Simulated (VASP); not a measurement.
# TiTe2 (P-3m1) in VASP: further runs, part 2 of 2

VASP 6.6.1. Earlier steps stand in the parts before.

## 3. Relaxation of cell and atoms, PBE, target pressure 6 GPa, at which the enthalpy is minimised

This run uses another cell than the first one, of 24.86 Å³/atom.

INCAR

```
ALGO = Normal ; EDIFF = 1E-6
EDIFFG = -0.002 ; ENCUT = 600
GGA = PE ; IBRION = 2
ISIF = 3 ; ISMEAR = 0
LASPH = T ; LCHARG = F
LREAL = F ; LWAVE = F
NELM = 100 ; NSW = 80
PREC = Accurate ; PSTRESS = 60.0
SIGMA = 0.03
```

KPOINTS

```
k-points
0
Gamma
  12 12 8
```

POSCAR

```
TiTe2
1.0
    3.6805973767      0.0000000000      0.0000000000
   -1.8402986883      3.1874908293      0.0000000000
    0.0000000000      0.0000000000      6.3573993333
Ti Te
1 2
Direct
    0.0000000000      0.0000000000      0.0000000000
    0.3333333333      0.6666666667      0.2726882303
    0.6666666667      0.3333333333      0.7273117697
```

Potentials or basis: VASP PAW PBE potentials, release 64 (Ti_sv, Te).

Launch:

```
> cat potpaw_PBE.64/Ti_sv/POTCAR potpaw_PBE.64/Te/POTCAR > POTCAR
> mpirun -np 1 vasp_std > vasp.out
```

OUTCAR:

```text
EDIFF = 1E-6
   EDIFFG = -0.002
   ENCUT = 600
   GGA = PE
   IBRION = 2
   ISIF = 3
   ISMEAR = 0
   LASPH = T
   LREAL = F
   NELM = 100
   NSW = 80
   PREC = Accurate
   PSTRESS = 60.0

 ion  position               nearest neighbor table
   1  0.000  0.000  0.000-   2 2.74   3 2.74   2 2.74   3 2.74   3 2.74   2 2.74
   2  0.333  0.667  0.273-   1 2.74   1 2.74   1 2.74   3 3.59   3 3.59   3 3.59
   3  0.667  0.333  0.727-   1 2.74   1 2.74   1 2.74   2 3.59   2 3.59   2 3.59

  LATTYP: Found a hexagonal cell.
 ALAT       =     3.6805973767
 C/A-ratio  =     1.7272737772

  Lattice vectors:

 A1 = (   3.6805973767,   0.0000000000,   0.0000000000)
 A2 = (  -1.8402986883,   3.1874908293,   0.0000000000)
 A3 = (   0.0000000000,   0.0000000000,   6.3573993333)

Analysis of symmetry for initial positions (statically):
=====================================================================
 Subroutine PRICEL returns:
 Original cell was already a primitive cell.

 Routine SETGRP: Setting up the symmetry group for a
 hexagonal supercell.

 Subroutine GETGRP returns: Found 12 space group operations
 (whereof 12 operations were pure point group operations)
 out of a pool of 24 trial point group operations.

The static configuration has the point symmetry D_3d.
[... 276 lines left out ...]
  energy  without entropy=      -16.0708150859  energy(sigma->0) =      -16.07102316

  enthalpy is  TOTEN    =       -13.3442407931 eV   P V=        2.7269904384

[... ionic steps 4 to 19 ...]

--------------------------------------- Ionic step       20  -------------------------------------------

 number of electron      23.9999996 magnetization

------------------------ aborting loop because EDIFF is reached ----------------------------------------
[... 73 lines left out ...]
--------------------------------------- Ionic step       22  -------------------------------------------

 number of electron      23.9999996 magnetization

 Free energy of the ion-electron system (eV)
  ---------------------------------------------------
  ext. energy  EPLUGINS =         0.00000000
  ---------------------------------------------------
  free energy    TOTEN  =       -16.04452046 eV

  energy without entropy =      -16.04415239  energy(sigma->0) =      -16.04433643

 E-fermi :   8.2488     XC(G=0): -10.4191

 val. band max:        8.2412088491   @ k =   0.4167   0.0000   0.2500
 cond. band min:       8.2611367844   @ k =   0.3333   0.0000   0.5000
 fundamental gap:      0.0199279353
 Fermi energy:         8.2488005357

 k-point     1 :       0.0000    0.0000    0.0000
  band No.  band energies     occupation
      1     -49.0243      2.00000
      2     -25.2960      2.00000
      3     -25.2960      2.00000
      4     -25.2681      2.00000
      5      -4.8505      2.00000
      6      -2.9215      2.00000
[... 433 lines left out ...]
      3     -25.2997      2.00000
      4     -25.2643      2.00000
      5      -4.4549      2.00000
      6      -2.8276      2.00000
[... 8 lines left out ...]
     15       9.8721      0.00000
     16      11.1728      0.00000

 [... further k-points ...]

------------------------ aborting loop because EDIFF is reached ----------------------------------------

  FORCE on cell =-STRESS in cart. coord.  units (eV):
  Direction    XX          YY          ZZ          XY          YZ          ZX
  --------------------------------------------------------------------------------------
  -------------------------------------------------------------------------------------
  Total        2.6953118      2.6953118      2.6976727      0.0000000      0.0000000      0.0000000
  in kB       60.0273863     60.0273863     60.0799660      0.0000000      0.0000000      0.0000000
  external PRESSURE =       0.0449129 kB  Pullay stress =      60.0000000 kB
[... 22 lines left out ...]
  energy  without entropy=      -16.0441523950  energy(sigma->0) =      -16.04433643

  enthalpy is  TOTEN    =       -13.3504383726 eV   P V=        2.6940820852

 reached required accuracy - stopping structural energy minimisation
```

CONTCAR:

```text
TiTe2
   1.00000000000000
     3.6413161518471164    0.0000000000406918    0.0000000000000000
    -1.8206580758388515    3.1534722906309267    0.0000000000000000
    -0.0000000000000000    0.0000000000000000    6.2650241471184493
  Ti              Te
     1     2
Direct
     0.0000000000000000    0.0000000000000000    0.0000000000000000
     0.3333333332999970    0.6666666667000030    0.2772644585877631
     0.6666666667000030    0.3333333332999970    0.7227355414122367

  0.00000000E+00  0.00000000E+00  0.00000000E+00
  0.00000000E+00  0.00000000E+00  0.00000000E+00
  0.00000000E+00  0.00000000E+00  0.00000000E+00
```

Wall time 57 min (1 thread of AMD EPYC 7R13, shared host); peak memory 0.39 GiB.

Results:

| Property | Result |
| --- | --- |
| Free energy | -16.0445 eV |
| Relaxed volume | 23.98 Å³/atom |
| Relaxed cell | a = 3.641 Å, b = 3.641 Å, c = 6.265 Å, α = 90.00°, β = 90.00°, γ = 120.00° |
| Space group after relaxing (to 0.1 Å) | P-3m1 (No. 164) |
| Energy change on relaxing (the run minimises the enthalpy) | +27.1 meV/atom |
| Ionic steps | 22 |
| Pressure after relaxing | 6.0 GPa |
| Band gap on the k mesh | zero (bands 12 and 13 overlap by 0.89 eV) |

Step by step:
```tsv
step	energy change (eV)	largest force (eV/Å)	pressure (GPa)	volume (Å³)
1	0.0000	0.0126	3.83	74.58
2	0.1344	0.4466	8.29	71.01
3	0.0545	0.2178	5.98	72.82
4	0.0620	0.1339	5.94	72.53
5	0.0766	0.0037	5.92	72.08
6	0.0851	0.0139	6.14	71.84
7	0.0882	0.0172	6.22	71.76
8	0.0783	0.0332	5.82	72.02
9	0.0827	0.0098	6.00	71.90
10	0.0826	0.0100	5.98	71.90
11	0.0830	0.0023	6.03	71.89
12	0.0829	0.0049	6.02	71.90
13	0.0817	0.0037	6.01	71.93
14	0.0807	0.0028	5.99	71.95
15	0.0812	0.0030	5.97	71.94
16	0.0815	0.0033	5.98	71.93
17	0.0816	0.0038	6.00	71.93
18	0.0811	0.0025	5.99	71.94
19	0.0809	0.0020	5.98	71.95
20	0.0818	0.0032	6.01	71.92
21	0.0814	0.0009	6.02	71.93
22	0.0812	0.0004	6.00	71.94
```

Final structure:
```
CELL_PARAMETERS angstrom
3.64132 0.00000 0.00000
-1.82066 3.15347 0.00000
0.00000 0.00000 6.26502
ATOMIC_POSITIONS crystal
Ti 0.00000 0.00000 0.00000
Te 0.33333 0.66667 0.27726
Te 0.66667 0.33333 0.72274
```

Caveat: the cell is relaxed towards a set pressure, so the run minimises the enthalpy, not the energy; spin-orbit coupling is left out, which moves the levels of the heavy elements.

## 4. Relaxation of cell and atoms, PBE, target pressure 4 GPa, at which the enthalpy is minimised

INCAR

```
SYSTEM = TiTe2
PREC = Accurate ; ENCUT = 600
EDIFF = 1E-6 ; ISMEAR = 0
SIGMA = 0.03 ; LREAL = .False.
LASPH = .True. ; NELM = 80
ALGO = Normal ; ISIF = 3
LWAVE = .False. ; LCHARG = .False.
GGA = PE ; IBRION = 2
NSW = 80 ; EDIFFG = -0.002
PSTRESS = 40.0
```

KPOINTS

```
regular mesh
0
Gamma
  12 12 8
  0 0 0
```

POSCAR

```
TiTe2
1.0
    3.7231245464      0.0000000000      0.0000000000
   -1.8615622732      3.2243204387      0.0000000000
    0.0000000000      0.0000000000      6.4991069129
Ti Te
1 2
Direct
    0.0000000000      0.0000000000      0.0000000000
    0.3333333333      0.6666666667      0.2662975837
    0.6666666667      0.3333333333      0.7337024163
```

Launch:

```
> cat potpaw_PBE.64/Ti_sv/POTCAR potpaw_PBE.64/Te/POTCAR > POTCAR
> mpirun -np 1 vasp_std > vasp.out
```

Wall time 41 min (1 thread of AMD EPYC 7R13, shared host); peak memory 0.39 GiB.

The run converged. Its results:

```
Free energy                                                : -16.1235 eV
Relaxed volume                                             : 24.83 Å³/atom
Relaxed cell                                               : a = 3.679 Å, b = 3.679 Å, c = 6.352 Å, α = 90.00°, β = 90.00°, γ = 120.00°
Space group after relaxing (to 0.1 Å)                      : P-3m1 (No. 164)
Energy change on relaxing (the run minimises the enthalpy) : +21.4 meV/atom
Ionic steps                                                : 11
Pressure after relaxing                                    : 4.0 GPa
Band gap on the k mesh                                     : zero (bands 12 and 13 overlap by 0.88 eV)
```

Step by step:
```
step  energy change (eV)  largest force (eV/Å)  pressure (GPa)  volume (Å³)
   1              0.0000                0.0115            1.98        78.02
   2              0.0853                0.4407            5.70        74.37
   3              0.0389                0.2503            4.01        75.92
   4              0.0445                0.1731            4.00        75.50
   5              0.0679                0.0316            4.04        74.44
   6              0.0605                0.0232            4.03        74.72
   7              0.0608                0.0067            3.97        74.64
   8              0.0626                0.0156            3.91        74.55
   9              0.0623                0.0129            3.91        74.56
  10              0.0687                0.0253            4.20        74.31
  11              0.0643                0.0008            4.00        74.48
```

Final structure:
```xyz
3
Lattice="3.6794 0.0000 0.0000 -1.8397 3.1864 0.0000 0.0000 0.0000 6.3525" Properties=species:S:1:pos:R:3 pbc="T T T"
Ti   -1.8397    3.1864    0.0000
Te    0.0000    2.1243    1.7346
Te    1.8397    1.0621    4.6179
```

Levels at points of the mesh, in eV from the Fermi level:
| k point | band 9 | band 10 | band 11 | band 12 | band 13 | band 14 | band 15 | band 16 |
| --- | --- | --- | --- | --- | --- | --- | --- | --- |
| (0.00, 0.00, 0.00) | -1.60 | 0.22 | 0.46 | 0.46 | 0.76 | 1.33 | 1.33 | 3.10 |
| (0.50, 0.00, 0.00) | -2.99 | -2.56 | -1.72 | -1.19 | -0.06 | 1.31 | 1.67 | 2.43 |
| (0.00, 0.00, 0.50) | -1.49 | -1.49 | 0.44 | 0.44 | 0.87 | 0.87 | 1.11 | 3.71 |
| (0.50, 0.00, 0.50) | -2.63 | -2.11 | -0.91 | -0.43 | -0.43 | 1.31 | 1.67 | 2.58 |

Caveat: the cell is relaxed towards a set pressure, so the run minimises the enthalpy, not the energy; spin-orbit coupling is left out, which moves the levels of the heavy elements; this functional lacks dispersion, which binds layers or chains, so the pressure and a relaxed spacing across them are unreliable.

## 5. Summary

```csv
task,cell,cutoff (eV),gap on the mesh (eV),pressure (GPa)
single point,"a = 3.723, b = 3.723, c = 6.499 Å, angles 90.0, 90.0, 120.0°, 3 atoms, atomic positions A",520,none,2.0
relaxation of cell and atoms,"relaxed to 6 GPa from a = 3.681, b = 3.681, c = 6.357 Å, angles 90.0, 90.0, 120.0°, 3 atoms, atomic positions B",600,none,6.0
relaxation of cell and atoms,"relaxed to 4 GPa from a = 3.723, b = 3.723, c = 6.499 Å, angles 90.0, 90.0, 120.0°, 3 atoms, atomic positions A",600,none,4.0
```

Alike in all rows: level PBE; potentials or basis VASP PAW PBE potentials, release 64 (Ti_sv, Te); no spin polarisation; k mesh 12 × 12 × 8; smearing gaussian 0.03 eV.

Caveats: spin-orbit coupling is left out, which moves the levels of the heavy elements; this functional lacks dispersion, which binds layers or chains, so the pressure and a relaxed spacing across them are unreliable (at least some runs); the cell is relaxed towards a set pressure, so the run minimises the enthalpy, not the energy (at least some runs).

Absolute energies hang on the potentials; compare differences alone.
